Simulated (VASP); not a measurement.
# CuI (P6_3mc) in VASP: further runs

The runs below take CuI through single point, with PBE.

Everything below comes from runs of VASP 6.6.1. Logs are shortened: lines on timing, memory, paths and dates and some standing lists are left out, and cuts for length are marked.

**1. The cell of the first run**

The structure is hexagonal, space group P6_3mc (No. 186). Conventional cell: a = 4.288 Å, b = 4.288 Å, c = 7.056 Å, α = 90.00°, β = 90.00°, γ = 120.00°. Cu (site symmetry 3m) has 4 I at 2.63 Å within 3.5 Å. I (site symmetry 3m) has 4 Cu at 2.63 Å within 3.5 Å.

**2. Single point, PBE**

Contents of INCAR:

```
ALGO     = Normal         # electronic algorithm
EDIFF    = 1E-6           # SCF threshold, eV
ENCUT    = 520            # plane-wave cutoff, eV
GGA      = PE             # functional
ISIF     = 2              # what is computed and relaxed
ISMEAR   = 0              # smearing method
LASPH    = T              # aspherical terms in the spheres
LCHARG   = F              # write CHGCAR
LREAL    = F              # projectors in reciprocal space
LWAVE    = F              # write WAVECAR
NBANDS   = 26             # bands
NELM     = 100            # most SCF steps
PREC     = Accurate       # precision mode
SIGMA    = 0.02           # smearing width, eV
```

Contents of KPOINTS:

```
k-points
0
Gamma
  9 9 4
```

Contents of POSCAR:

```
CuI
1.0
    4.2882085870      0.0000000000      0.0000000000
   -2.1441042935      3.7136975731      0.0000000000
    0.0000000000      0.0000000000      7.0560925623
Cu I
2 2
Direct
    0.0000000000      0.0000000000      0.0009430002
    0.3333333333      0.6666666667      0.5009430002
    0.0000000000      0.0000000000      0.3740569998
    0.3333333333      0.6666666667      0.8740569998
```

Potentials or basis: VASP PAW PBE potentials, release 64 (Cu, I).

On the command line:

```sh
cat potpaw_PBE.64/Cu/POTCAR potpaw_PBE.64/I/POTCAR > POTCAR
mpirun -np 1 vasp_std > vasp.out
```

OUTCAR:

```text
EDIFF = 1E-6
   ENCUT = 520
   GGA = PE
   ISIF = 2
   ISMEAR = 0
   LASPH = T
   LREAL = F
   NELM = 100
   PREC = Accurate

 ion  position               nearest neighbor table
   1  0.000  0.000  0.001-   4 2.63   4 2.63   4 2.63   3 2.63
   2  0.333  0.667  0.501-   3 2.63   3 2.63   3 2.63   4 2.63
   3  0.000  0.000  0.374-   2 2.63   2 2.63   2 2.63   1 2.63
   4  0.333  0.667  0.874-   1 2.63   1 2.63   1 2.63   2 2.63

  LATTYP: Found a hexagonal cell.
 ALAT       =     4.2882085870
 C/A-ratio  =     1.6454639319

  Lattice vectors:

 A1 = (   4.2882085870,   0.0000000000,   0.0000000000)
 A2 = (  -2.1441042935,   3.7136975731,   0.0000000000)
 A3 = (   0.0000000000,   0.0000000000,   7.0560925623)

Analysis of symmetry for initial positions (statically):
=====================================================================
 Subroutine PRICEL returns:
 Original cell was already a primitive cell.

 Routine SETGRP: Setting up the symmetry group for a
 hexagonal supercell.

 Subroutine GETGRP returns: Found 12 space group operations
 (whereof  6 operations were pure point group operations)
 out of a pool of 24 trial point group operations.

The static configuration has the point symmetry C_3v.
 The point group associated with its full space group is C_6v.

Analysis of symmetry for dynamics (positions and initial velocities):
=====================================================================
 Subroutine PRICEL returns:
 Original cell was already a primitive cell.

 Routine SETGRP: Setting up the symmetry group for a
 hexagonal supercell.

 Subroutine GETGRP returns: Found 12 space group operations
 (whereof  6 operations were pure point group operations)
 out of a pool of 24 trial point group operations.

The dynamic configuration has the point symmetry C_3v.
 The point group associated with its full space group is C_6v.

 Subroutine INISYM returns: Found 12 space group operations
 (whereof  6 operations are pure point group operations),
 and found     1 'primitive' translations

----------------------------------------------------------------------------------------

                                     Primitive cell

  volume of cell :     112.3690

  direct lattice vectors                    reciprocal lattice vectors
     4.288208587  0.000000000  0.000000000     0.233197611  0.134636704  0.000000000
    -2.144104293  3.713697573  0.000000000     0.000000000  0.269273408  0.000000000
     0.000000000  0.000000000  7.056092562     0.000000000  0.000000000  0.141721497

  length of vectors
     4.288208587  4.288208587  7.056092562     0.269273408  0.269273408  0.141721497

  position of ions in fractional coordinates (direct lattice)
     0.000000000  0.000000000  0.000943000
     0.333333333  0.666666667  0.500943000
     0.000000000  0.000000000  0.374057000
     0.333333333  0.666666667  0.874057000

  ion indices of the primitive-cell ions
   primitive index   ion index
                 1           1
                 2           2
                 3           3
                 4           4

----------------------------------------------------------------------------------------

 KPOINTS: k-points

Automatic generation of k-mesh.
 Grid dimensions read from file:
 generate k-points for:    9    9    4

 Generating k-lattice:

  Cartesian coordinates                     Fractional coordinates (reciprocal lattice)
     0.025910846  0.014959634  0.000000000     0.111111111  0.000000000  0.000000000
     0.000000000  0.029919268  0.000000000     0.000000000  0.111111111  0.000000000
     0.000000000  0.000000000  0.035430374     0.000000000  0.000000000  0.250000000

  Length of vectors
     0.029919268  0.029919268  0.035430374

  Shift w.r.t. Gamma in fractional coordinates (k-lattice)
     0.000000000  0.000000000  0.000000000

 Subroutine IBZKPT returns following result:
 ===========================================

 Found     36 irreducible k-points:

 Following reciprocal coordinates:
            Coordinates               Weight
  0.000000  0.000000  0.000000      1.000000
  0.111111  0.000000  0.000000      6.000000
  0.222222  0.000000  0.000000      6.000000
  0.333333  0.000000  0.000000      6.000000
  0.444444  0.000000  0.000000      6.000000
  0.111111  0.111111  0.000000      6.000000
[... 16 lines left out ...]
  0.333333  0.222222  0.250000     24.000000
  0.333333  0.333333  0.250000      4.000000
 [... further k-points ...]
   k-points           NKPTS =     36   k-points in BZ     NKDIM =     36   number of bands    NBANDS=     26
   number of dos      NEDOS =    301   number of ions     NIONS =      4
   total plane-waves  NPLWV =  55296
   dimension x,y,z NGX =    32 NGY =   32 NGZ =   54
   dimension x,y,z NGXF=    64 NGYF=   64 NGZF=  108
   ions per type =               2   2
   NGX,Y,Z   is equivalent  to a cutoff of  12.41, 12.41, 12.72 a.u.
   NGXF,Y,Z  is equivalent  to a cutoff of  24.81, 24.81, 25.45 a.u.
 SYSTEM =  unknown system
   PREC   = accura    normal or accurate (medium, high low for compatibility)
   ISTART =      0    job   : 0-new  1-cont  2-samecut
   ICHARG =      2    charge: 1-file 2-atom 10-const
   ISPIN  =      1    spin polarized calculation?
   LNONCOLLINEAR =      F non collinear calculations
   LSORBIT =      F    spin-orbit coupling
   LASPH  =      T    aspherical Exc in radial PAW
   ENCUT  =  520.0 eV  38.22 Ry    6.18 a.u.   7.97  7.97 13.12*2*pi/ulx,y,z
   NELM   =    100;   NELMIN=  2; NELMDL= -5     # of ELM steps
   EDIFF  = 0.1E-05   stopping-criterion for ELM
   LREAL  =      F    real-space projection
   EDIFFG = 0.1E-04   stopping-criterion for IOM
   NSW    =      0    number of steps for IOM
   IBRION =     -1    ionic relax: 0-MD 1-quasi-New 2-CG
   NFREE  =      0    steps in history (QN), initial steepest desc. (CG)
   ISIF   =      2    stress and relaxation
   ISYM   =      2    0-nonsym 1-usesym 2-fastsym
   POTIM  = 0.5000    time-step for ionic-motion
   TEBEG  =    0.0;   TEEND  =   0.0 temperature during run
   PSTRESS=    0.0 pullay stress
   NELECT =      36.0000    total number of electrons
   NUPDOWN=      -1.0000    fix difference up-down
   EMIN   =  10.00;   EMAX   =-10.00  energy-range for DOS
   EFERMI =   0.00;   METHOD = LEGACY
   ISMEAR =     0;   SIGMA  =   0.02  broadening in eV -4-tet -1-fermi 0-gaus
   EFERMI_NEDOS =   21; number of points for ismear=-14 and -15
   IALGO  =     38    algorithm
   IMIX   =      4    mixing-type and parameters
     AMIX     =   0.40;   BMIX     =  1.00
     AMIX_MAG =   1.60;   BMIX_MAG =  1.00
  volume/ion in A,a.u.               =      28.09       189.58
  Fermi-wavevector in a.u.,A,eV,Ry     =   1.120194  2.116861 17.073076  1.254836
  Thomas-Fermi vector in A             =   2.256839
   LORBIT       =      0    0 simple, 1 ext, 2 COOP (PROOUT), +10 PAW based schemes
   GGA     = PE    functional components
   LHFCALC =     F    Hartree Fock is set to
   AEXX    =    0.0000 exact exchange contribution
   IVDW    =     0    specifies the selected vdW correction
   LEPSILON=     F    determine dielectric tensor
   LRPA    =     F    only Hartree local field effects (RPA)
 non-spin polarized calculation
 Gauss-broadening in eV      SIGMA  =   0.02
  energy-cutoff  :      520.00
  volume of cell :      112.37
 maximum number of plane-waves:      3050
 NGX is ok and might be reduce to    32
   NGX = 15   NGY = 15   NGZ = 27

 number of electron      36.0000012 magnetization

 Free energy of the ion-electron system (eV)
  ---------------------------------------------------
  ext. energy  EPLUGINS =         0.00000000
  ---------------------------------------------------
  free energy    TOTEN  =       -11.11475098 eV

  energy without entropy =      -11.11475098  energy(sigma->0) =      -11.11475098

 E-fermi :   4.4772     XC(G=0):  -8.8952

 val. band max:        4.3431308046   @ k =   0.0000   0.0000   0.0000
 cond. band min:       5.5027651671   @ k =   0.0000   0.0000   0.0000
 fundamental gap:      1.1596343625
 Fermi energy:         4.4771763203

 k-point     1 :       0.0000    0.0000    0.0000
  band No.  band energies     occupation
      1      -9.6274      2.00000
      2      -9.0923      2.00000
      3      -1.2015      2.00000
      4       0.7420      2.00000
      5       0.7658      2.00000
      6       0.7658      2.00000
[... 18 lines left out ...]
     25      10.3349      0.00000
     26      12.1605      0.00000

 k-point     2 :       0.1111    0.0000    0.0000
  band No.  band energies     occupation
      1      -9.5765      2.00000
      2      -9.0640      2.00000
      3      -1.1239      2.00000
      4       0.5442      2.00000
      5       0.6043      2.00000
      6       0.7349      2.00000
[... 18 lines left out ...]
     25      10.6629      0.00000
     26      11.4166      0.00000

 k-point     3 :       0.2222    0.0000    0.0000
  band No.  band energies     occupation
      1      -9.4384      2.00000
      2      -8.9949      2.00000
      3      -0.9218      2.00000
      4       0.0411      2.00000
      5       0.1648      2.00000
      6       0.6959      2.00000
[... 18 lines left out ...]
     25      10.7932      0.00000
     26      11.5295      0.00000

 k-point     4 :       0.3333    0.0000    0.0000
  band No.  band energies     occupation
      1      -9.2576      2.00000
      2      -8.9268      2.00000
      3      -0.8234      2.00000
      4      -0.3906      2.00000
      5      -0.2105      2.00000
      6       0.6607      2.00000
[... 18 lines left out ...]
     25      11.3710      0.00000
     26      12.0803      0.00000
[... 496 lines left out ...]
      1      -9.1291      2.00000
      2      -8.9437      2.00000
      3      -0.8681      2.00000
      4      -0.6768      2.00000
      5       0.2212      2.00000
      6       0.2924      2.00000
[... 18 lines left out ...]
     25      10.9250      0.00000
     26      11.9195      0.00000

 k-point    23 :       0.3333    0.2222    0.2500
  band No.  band energies     occupation
      1      -9.0151      2.00000
      2      -8.9214      2.00000
      3      -0.9297      2.00000
      4      -0.7911      2.00000
      5       0.0358      2.00000
      6       0.2700      2.00000
[... 18 lines left out ...]
     25      11.7128      0.00000
     26      12.0400      0.00000

 k-point    24 :       0.3333    0.3333    0.2500
  band No.  band energies     occupation
      1      -8.9445      2.00000
      2      -8.9445      2.00000
      3      -0.7880      2.00000
      4      -0.7880      2.00000
      5      -0.2000      2.00000
      6       0.1248      2.00000
[... 18 lines left out ...]
     25      12.3689      0.00000
     26      12.3806      0.00000

 [... further k-points ...]

------------------------ aborting loop because EDIFF is reached ----------------------------------------

  FORCE on cell =-STRESS in cart. coord.  units (eV):
  Direction    XX          YY          ZZ          XY          YZ          ZX
  --------------------------------------------------------------------------------------
  -------------------------------------------------------------------------------------
  Total        0.0290254      0.0290254      0.0177386      0.0000000      0.0000000      0.0000000
  in kB        0.4138486      0.4138486      0.2529207      0.0000000      0.0000000      0.0000000
  external PRESSURE =       0.3602060 kB  Pullay stress =       0.0000000 kB

 VOLUME and BASIS-vectors are now :
 -----------------------------------------------------------------------------
  energy-cutoff  :      520.00
  volume of cell :      112.37
      direct lattice vectors                 reciprocal lattice vectors
     4.288208587  0.000000000  0.000000000     0.233197611  0.134636704  0.000000000
    -2.144104293  3.713697573  0.000000000     0.000000000  0.269273408  0.000000000
     0.000000000  0.000000000  7.056092562     0.000000000  0.000000000  0.141721497

 POSITION                                       TOTAL-FORCE (eV/Angst)
 -----------------------------------------------------------------------------------
      0.00000      0.00000      0.00665        -0.000000     -0.000000      0.003572
     -0.00000      2.47580      3.53470         0.000000      0.000000      0.003572
      0.00000      0.00000      2.63938         0.000000     -0.000000     -0.003572
     -0.00000      2.47580      6.16743         0.000000      0.000000     -0.003572
 -----------------------------------------------------------------------------------
    total drift:                                0.000002     -0.000002     -0.000949

  FREE ENERGIE OF THE ION-ELECTRON SYSTEM (eV)
  ---------------------------------------------------
  free  energy   TOTEN  =       -11.1147509791 eV

  energy  without entropy=      -11.1147509791  energy(sigma->0) =      -11.11475098
```

Run time: 64 s. Hardware: 1 thread of AMD EPYC 9R45 (Zen 5), shared host; peak memory 0.24 GiB.

What came out:

- Free energy: -11.1148 eV
- Pressure: 0.0 GPa
- Largest force: 0.004 eV/Å
- Band gap on the k mesh: 1.16 eV

Forces in eV/Å, atoms in the order of the input:
```
Cu   0.000  0.000  0.004
Cu   0.000  0.000  0.004
I    0.000  0.000 -0.004
I    0.000  0.000 -0.004
```

Levels at points of the mesh, in eV from the valence-band top:
```csv
k point,band 16,band 17,band 18,band 19,band 20,band 21
"(0.00, 0.00, 0.00)",-0.08,0.00,0.00,1.16,2.04,4.87
"(0.00, 0.00, 0.50)",-0.37,-0.37,-0.37,2.33,2.33,5.26
```

Caveat: spin-orbit coupling is left out, which moves the levels of the heavy elements.

**3. Single point, PBE**

Contents of INCAR:

```
SYSTEM = CuI
  PREC = Accurate
  ENCUT = 520
  EDIFF = 1E-6
  ISMEAR = 0
  SIGMA = 0.02
  LREAL = .FALSE.
  LASPH = .TRUE.
  NELM = 100
  ALGO = Fast
  ISIF = 2
  LWAVE = .FALSE.
  LCHARG = .FALSE.
  GGA = PE
  NBANDS = 46
```

Contents of KPOINTS:

```
regular mesh
0
G
  9 9 2
  0 0 0
```

Contents of POSCAR:

```
CuI
1.0
    4.2944175713      0.0000000000      0.0000000000
   -2.1472087857      3.7190747112      0.0000000000
    0.0000000000      0.0000000000     14.0668877187
Cu I
4 4
Direct
    0.0000000000      0.0000000000     -0.0001859688
    0.3333333333      0.6666666667      0.2505201306
    0.6666666667      0.3333333333      0.4998140312
    0.3333333333      0.6666666667      0.7505201306
    0.0000000000      0.0000000000      0.1873765446
    0.3333333333      0.6666666667      0.4372892936
    0.6666666667      0.3333333333      0.6873765446
    0.3333333333      0.6666666667      0.9372892936
```

Potentials or basis: VASP PAW PBE potentials, release 64 (Cu, I).

On the command line:

```sh
cat potpaw_PBE.64/Cu/POTCAR potpaw_PBE.64/I/POTCAR > POTCAR
mpirun -np 1 vasp_std > vasp.out
```

Run time: 3.2 min. Hardware: 1 thread of Intel Xeon Platinum 8375C at 2.90GHz (Ice Lake), shared host; peak memory 0.43 GiB.

It converged, with:

| Quantity | Value |
| --- | --- |
| Free energy | -22.2404 eV |
| Pressure | -0.1 GPa |
| Largest force | 0.008 eV/Å |
| Band gap on the k mesh | 1.14 eV |

Forces on the atoms (eV/Å):
```
Cu   0.000  0.000  0.003
Cu   0.000  0.000  0.004
Cu   0.000  0.000  0.003
Cu   0.000  0.000  0.004
I    0.000  0.000  0.002
I    0.000  0.000 -0.008
I    0.000  0.000  0.002
I    0.000  0.000 -0.008
```

Levels at points of the mesh, in eV from the valence-band top:
| k point | band 33 | band 34 | band 35 | band 36 | band 37 | band 38 | band 39 | band 40 |
| --- | --- | --- | --- | --- | --- | --- | --- | --- |
| (0.00, 0.00, 0.00) | -0.36 | -0.04 | 0.00 | 0.00 | 1.14 | 2.09 | 2.21 | 2.38 |
| (0.00, 0.00, 0.50) | -0.11 | -0.11 | -0.11 | -0.11 | 1.86 | 1.86 | 2.17 | 2.17 |

Caveat: spin-orbit coupling is left out, which moves the levels of the heavy elements.
